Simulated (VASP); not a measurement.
# SiB2 (R3m) in VASP: a series of runs

Runs on SiB2. Level: PBE. Tasks: single point.

Everything below comes from runs of VASP 6.6.1. Logs are shortened: lines on timing, memory, paths and dates and some standing lists are left out, and cuts for length are marked.

## 1. The cell of the first run

It takes space group R3m (No. 160, trigonal). The conventional cell has a = 6.387 Å, b = 6.387 Å, c = 13.621 Å, α = 90.00°, β = 90.00°, γ = 120.00°. Si (site symmetry 3m) has 3 B at 2.07 Å and 3 Si at 2.61 Å within 2.7 Å. Within 2.6 Å of Si (site symmetry 3m) lie 4 B at 1.98 to 2.07 Å. Si (site symmetry m) has 4 B at 2.05 to 2.20 Å and 1 Si at 2.61 Å within 2.7 Å. Within 2.3 Å of B (site symmetry m) lie 4 B at 1.71 to 1.85 Å and 2 Si at 2.05 to 2.07 Å. Within 2.3 Å of B (site symmetry m) lie 3 B at 1.76 to 1.85 Å and 3 Si at 1.98 to 2.20 Å. Within 2.7 Å of B (site symmetry 3m) lie 4 Si at 2.07 to 2.10 Å. Within 2.2 Å of B (site symmetry m) lie 5 B at 1.67 to 1.76 Å.

## 2. Single point, PBE

Contents of INCAR:

```
SYSTEM = SiB2
ALGO     = Normal         ! electronic algorithm
EDIFF    = 1E-6           ! SCF threshold, eV
ENCUT    = 520            ! plane-wave cutoff, eV
GGA      = PE             ! functional
ISIF     = 2              ! what is computed and relaxed
ISMEAR   = 0              ! smearing method
LASPH    = .TRUE.         ! aspherical terms in the spheres
LCHARG   = .TRUE.         ! write CHGCAR
LELF     = .TRUE.         ! ELF
LREAL    = Auto         
LVHAR    = .TRUE.       
LWAVE    = .FALSE.        ! write WAVECAR
NBANDS   = 38             ! bands
NELM     = 100            ! most SCF steps
PREC     = Accurate       ! precision mode
SIGMA    = 0.1            ! smearing width, eV
```

Contents of KPOINTS:

```
k-points
0
G
  6 6 6
  0 0 0
```

Contents of POSCAR:

```
SiB2
1.0
    3.1933834381      1.8437007876      4.5404393289
   -3.1933834381      1.8437007876      4.5404393289
    0.0000000000     -3.6874015752      4.5404393289
Si B
5 10
Direct
    0.7324683076      0.7324683076      0.7324683076
    0.3413984166      0.3413984166      0.3413984166
    0.7236435865      0.1862992365      0.7236435865
    0.7236435865      0.7236435865      0.1862992365
    0.1862992365      0.7236435865      0.7236435865
    0.8758670421      0.3327992186      0.8758670421
    0.3327992186      0.8758670421      0.8758670421
    0.8758670421      0.8758670421      0.3327992186
    0.1365937543      0.6610625289      0.1365937543
    0.1365937543      0.1365937543      0.6610625289
    0.6610625289      0.1365937543      0.1365937543
    0.4934548653      0.4934548653      0.4934548653
    0.1808424157      0.1808424157      0.9186238293
    0.9186238293      0.1808424157      0.1808424157
    0.1808424157      0.9186238293      0.1808424157
```

Potentials or basis: VASP PAW PBE potentials, release 64 (Si, B).

Run with:

```
$ cat potpaw_PBE.64/Si/POTCAR potpaw_PBE.64/B/POTCAR > POTCAR
$ mpirun -np 1 vasp_std > vasp.out
```

OUTCAR:

```text
SYSTEM = SiB2
   EDIFF = 1E-6
   ENCUT = 520
   GGA = PE
   ISIF = 2
   ISMEAR = 0
   LASPH = .TRUE.
   LREAL = Auto
   NELM = 100
   PREC = Accurate

 ion  position               nearest neighbor table
   1  0.732  0.732  0.732-   8 2.07   7 2.07   6 2.07   4 2.61   5 2.61   3 2.61
   2  0.341  0.341  0.341-  10 1.98   9 1.98  11 1.98  12 2.07
   3  0.724  0.186  0.724-   6 2.05  12 2.10  11 2.20  10 2.20   1 2.61   4 2.95   5 2.95
   4  0.724  0.724  0.186-   8 2.05  12 2.10  11 2.20   9 2.20   1 2.61   3 2.95   5 2.95
   5  0.186  0.724  0.724-   7 2.05  12 2.10   9 2.20  10 2.20   1 2.61   4 2.95   3 2.95
   6  0.876  0.333  0.876-  14 1.71  13 1.71  11 1.85  10 1.85   3 2.05   1 2.07
   7  0.333  0.876  0.876-  15 1.71  13 1.71   9 1.85  10 1.85   5 2.05   1 2.07
   8  0.876  0.876  0.333-  14 1.71  15 1.71   9 1.85  11 1.85   4 2.05   1 2.07
   9  0.137  0.661  0.137-  15 1.76   7 1.85   8 1.85   2 1.98   5 2.20   4 2.20
  10  0.137  0.137  0.661-  13 1.76   7 1.85   6 1.85   2 1.98   5 2.20   3 2.20
  11  0.661  0.137  0.137-  14 1.76   6 1.85   8 1.85   2 1.98   3 2.20   4 2.20
  12  0.493  0.493  0.493-   2 2.07   4 2.10   3 2.10   5 2.10
  13  0.181  0.181  0.919-  14 1.67  15 1.67   6 1.71   7 1.71  10 1.76
  14  0.919  0.181  0.181-  13 1.67  15 1.67   6 1.71   8 1.71  11 1.76
  15  0.181  0.919  0.181-  13 1.67  14 1.67   7 1.71   8 1.71   9 1.76

  LATTYP: Found a trigonal (rhomboedric) cell.
 ALAT       =     5.8491469187
 COS(alpha) =     0.4038616343

  Lattice vectors:

 A1 = (   3.1933834381,   1.8437007876,   4.5404393289)
 A2 = (  -3.1933834381,   1.8437007876,   4.5404393289)
 A3 = (   0.0000000000,  -3.6874015752,   4.5404393289)

Analysis of symmetry for initial positions (statically):
=====================================================================
 Subroutine PRICEL returns:
 Original cell was already a primitive cell.

 Routine SETGRP: Setting up the symmetry group for a
 trigonal (rhombohedral) supercell.

 Subroutine GETGRP returns: Found  6 space group operations
 (whereof  6 operations were pure point group operations)
 out of a pool of 12 trial point group operations.

The static configuration has the point symmetry C_3v.

Analysis of symmetry for dynamics (positions and initial velocities):
=====================================================================
 Subroutine PRICEL returns:
 Original cell was already a primitive cell.

 Routine SETGRP: Setting up the symmetry group for a
 trigonal (rhombohedral) supercell.
[... 148 lines left out ...]
   IALGO  =     38    algorithm
   IMIX   =      4    mixing-type and parameters
     AMIX     =   0.40;   BMIX     =  1.00
     AMIX_MAG =   1.60;   BMIX_MAG =  1.00
  volume/ion in A,a.u.               =      10.69        72.16
  Fermi-wavevector in a.u.,A,eV,Ry     =   1.110030  2.097652 16.764637  1.232166
  Thomas-Fermi vector in A             =   2.246576
   LORBIT       =      0    0 simple, 1 ext, 2 COOP (PROOUT), +10 PAW based schemes
   GGA     = PE    functional components
   LHFCALC =     F    Hartree Fock is set to
   AEXX    =    0.0000 exact exchange contribution
   IVDW    =     0    specifies the selected vdW correction
   LEPSILON=     F    determine dielectric tensor
   LRPA    =     F    only Hartree local field effects (RPA)
 non-spin polarized calculation
 Gauss-broadening in eV      SIGMA  =   0.10
  energy-cutoff  :      520.00
  volume of cell :      160.39
 maximum number of plane-waves:      4354
 NGX is ok and might be reduce to    48

 number of electron      50.0000000 magnetization

 Free energy of the ion-electron system (eV)
  ---------------------------------------------------
  ext. energy  EPLUGINS =         0.00000000
  ---------------------------------------------------
  free energy    TOTEN  =       -87.98375900 eV

  energy without entropy =      -87.96982503  energy(sigma->0) =      -87.97679201

 E-fermi :   6.7184     XC(G=0): -10.8533

 val. band max:        6.7161366901   @ k =   0.5000   0.5000   0.3333
 cond. band min:       6.7640296463   @ k =  -0.3333   0.3333   0.0000
 fundamental gap:      0.0478929562
 Fermi energy:         6.7184071328

 k-point     1 :       0.0000    0.0000    0.0000
  band No.  band energies     occupation
      1      -8.6264      2.00000
      2      -4.7756      2.00000
      3      -4.6240      2.00000
      4      -4.6240      2.00000
      5      -2.2729      2.00000
      6      -1.8818      2.00000
[... 949 lines left out ...]
     36      11.9949      0.00000
     37      12.4361      0.00000

 [... further k-points ...]

 [bands above 37 left out]

------------------------ aborting loop because EDIFF is reached ----------------------------------------

  FORCE on cell =-STRESS in cart. coord.  units (eV):
  Direction    XX          YY          ZZ          XY          YZ          ZX
  --------------------------------------------------------------------------------------
  -------------------------------------------------------------------------------------
  Total       -0.0025639     -0.0025639     -0.0801463      0.0000000      0.0000000      0.0000000
  in kB       -0.0256111     -0.0256111     -0.8005772      0.0000000      0.0000000      0.0000000
  external PRESSURE =      -0.2839331 kB  Pullay stress =       0.0000000 kB

 VOLUME and BASIS-vectors are now :
 -----------------------------------------------------------------------------
  energy-cutoff  :      520.00
  volume of cell :      160.39
      direct lattice vectors                 reciprocal lattice vectors
     3.193383438  1.843700788  4.540439329     0.156573744  0.090397893  0.073414335
    -3.193383438  1.843700788  4.540439329    -0.156573744  0.090397893  0.073414335
     0.000000000 -3.687401575  4.540439329     0.000000000 -0.180795786  0.073414335

 POSITION                                       TOTAL-FORCE (eV/Angst)
 -----------------------------------------------------------------------------------
      0.00000      0.00000      9.97718        -0.000000     -0.000000      0.014637
      0.00000      0.00000      4.65030        -0.000000     -0.000000     -0.006676
      1.71595     -0.99070      7.41720         0.006718     -0.003879      0.008879
      0.00000      1.98140      7.41720        -0.000000      0.007758      0.008879
     -1.71595     -0.99070      7.41720        -0.006718     -0.003879      0.008879
      1.73422     -1.00125      9.46470        -0.011840      0.006836     -0.011860
     -1.73422     -1.00125      9.46470         0.011840      0.006836     -0.011860
      0.00000      2.00251      9.46470        -0.000000     -0.013671     -0.011860
     -1.67483      0.96696      4.24191         0.009965     -0.005753     -0.009054
      0.00000     -1.93393      4.24191        -0.000000      0.011507     -0.009054
      1.67483      0.96696      4.24191        -0.009965     -0.005753     -0.009054
      0.00000      0.00000      6.72151        -0.000000     -0.000000     -0.000087
      0.00000     -2.72050      5.81316        -0.000000      0.016996      0.009410
      2.35602      1.36025      5.81316        -0.014719     -0.008498      0.009410
     -2.35602      1.36025      5.81316         0.014719     -0.008498      0.009410
 -----------------------------------------------------------------------------------
    total drift:                               -0.000000      0.000000     -0.002220

  FREE ENERGIE OF THE ION-ELECTRON SYSTEM (eV)
  ---------------------------------------------------
  free  energy   TOTEN  =       -87.9837589954 eV

  energy  without entropy=      -87.9698250269  energy(sigma->0) =      -87.97679201
```

OSZICAR:

```text
N       E                     dE             d eps       ncg     rms          rms(c)
DAV:   1     0.114238739878E+03    0.11424E+03   -0.21609E+04  2432   0.116E+03
DAV:   2    -0.847521599802E+02   -0.19899E+03   -0.18701E+03  2994   0.201E+02
DAV:   3    -0.956562400499E+02   -0.10904E+02   -0.10671E+02  3152   0.431E+01
DAV:   4    -0.958237735934E+02   -0.16753E+00   -0.16694E+00  3088   0.572E+00
DAV:   5    -0.958267317710E+02   -0.29582E-02   -0.29562E-02  3024   0.710E-01    0.144E+01
DAV:   6    -0.883918130955E+02    0.74349E+01   -0.16431E+01  2794   0.178E+01    0.800E+00
DAV:   7    -0.880378586000E+02    0.35395E+00   -0.46949E+00  3072   0.834E+00    0.312E+00
DAV:   8    -0.879911008921E+02    0.46758E-01   -0.23284E-01  2956   0.203E+00    0.141E+00
DAV:   9    -0.879835039275E+02    0.75970E-02   -0.38713E-02  3056   0.926E-01    0.233E-01
DAV:  10    -0.879836915439E+02   -0.18762E-03   -0.50226E-03  2912   0.336E-01    0.136E-01
DAV:  11    -0.879837195139E+02   -0.27970E-04   -0.58734E-04  3064   0.118E-01    0.580E-02
DAV:  12    -0.879837536415E+02   -0.34128E-04   -0.13838E-04  2844   0.512E-02    0.185E-02
DAV:  13    -0.879837586293E+02   -0.49878E-05   -0.11740E-05  2992   0.166E-02    0.552E-03
DAV:  14    -0.879837589954E+02   -0.36615E-06   -0.17570E-06  1936   0.656E-03
   1 F= -.87983759E+02 E0= -.87976792E+02  d E =-.139340E-01
```

Run time: 2.7 min. Hardware: 1 thread of Intel Xeon 6975P-C (Granite Rapids), shared host; peak memory 0.35 GiB.

What came out:

```yaml
Free_energy: -87.9838 eV
Pressure: 0.0 GPa
Largest_force: 0.019 eV/Å
Band_gap_on_the_k_mesh: zero (bands 25 and 26 overlap by 1.83 eV)
```

Forces in eV/Å, atoms in the order of the input:
```
Si   0.000  0.000  0.015
Si   0.000  0.000 -0.007
Si   0.007 -0.004  0.009
Si   0.000  0.008  0.009
Si  -0.007 -0.004  0.009
B   -0.012  0.007 -0.012
B    0.012  0.007 -0.012
B    0.000 -0.014 -0.012
B    0.010 -0.006 -0.009
B    0.000  0.012 -0.009
B   -0.010 -0.006 -0.009
B    0.000  0.000  0.000
B    0.000  0.017  0.009
B   -0.015 -0.008  0.009
B    0.015 -0.008  0.009
```

## 3. Single point, PBE

Contents of INCAR:

```
PREC = Accurate ; ENCUT = 500
EDIFF = 1E-6 ; ISMEAR = 0
SIGMA = 0.1 ; LREAL = False
LASPH = True ; NELM = 120
ALGO = Normal ; ISIF = 2
LWAVE = False ; LCHARG = True
GGA = PE ; LELF = True
LVHAR = True ; NBANDS = 38
GGA_COMPAT = False
```

Contents of KPOINTS:

```
Automatic mesh
0
Gamma
  3 3 3
```

Contents of POSCAR:

```
SiB2
1.0
    3.1995441766      1.8472576917      4.5157154081
   -3.1995441766      1.8472576917      4.5157154081
    0.0000000000     -3.6945153833      4.5157154081
Si B
5 10
Direct
    0.7332684858      0.7332684858      0.7332684858
    0.3414887419      0.3414887419      0.3414887419
    0.7217481218      0.1879415946      0.7217481218
    0.7217481218      0.7217481218      0.1879415946
    0.1879415946      0.7217481218      0.7217481218
    0.8757397934      0.3328462811      0.8757397934
    0.3328462811      0.8757397934      0.8757397934
    0.8757397934      0.8757397934      0.3328462811
    0.1367206868      0.6604207430      0.1367206868
    0.1367206868      0.1367206868      0.6604207430
    0.6604207430      0.1367206868      0.1367206868
    0.4948203982      0.4948203982      0.4948203982
    0.1808945772      0.1808945772      0.9190073971
    0.9190073971      0.1808945772      0.1808945772
    0.1808945772      0.9190073971      0.1808945772
```

Potentials or basis: VASP PAW PBE potentials, release 64 (Si, B).

Run with:

```
$ cat potpaw_PBE.64/Si/POTCAR potpaw_PBE.64/B/POTCAR > POTCAR
$ mpirun -np 1 vasp_std > vasp.out
```

It took 66 s on 1 thread of Intel Xeon 8481C, shared host; peak memory 0.31 GiB.

Results (log left out):

```
Free energy            : -87.9019 eV
Pressure               : 0.2 GPa
Largest force          : 0.059 eV/Å
Band gap on the k mesh : zero (bands 25 and 26 overlap by 1.56 eV)
```

Forces on the atoms (eV/Å):
```
Si   0.000  0.000  0.004
Si   0.000  0.000 -0.016
Si  -0.008  0.004  0.014
Si   0.000 -0.009  0.014
Si   0.008  0.004  0.014
B   -0.029  0.017 -0.045
B    0.029  0.017 -0.045
B    0.000 -0.033 -0.045
B    0.011 -0.006 -0.017
B    0.000  0.013 -0.017
B   -0.011 -0.006 -0.017
B    0.000  0.000  0.030
B    0.000  0.041  0.043
B   -0.036 -0.021  0.043
B    0.036 -0.021  0.043
```

Stress tensor (GPa, compression positive):
```
0.03 0.00 0.00
0.00 0.03 0.00
0.00 0.00 0.55
```

Levels at points of the mesh, in eV from the Fermi level:
```
           k point  band 21  band 22  band 23  band 24  band 25  band 26  band 27  band 28
(0.00, 0.00, 0.00)    -2.10    -0.75    -0.41    -0.41     1.38     1.38     1.75     1.75
```

Caveat: the k points lie up to 0.41 Å⁻¹ apart, too coarse for converged energies and pressures of a metal.

The gap in the log of VASP goes by the Fermi energy; the results here count the filled bands.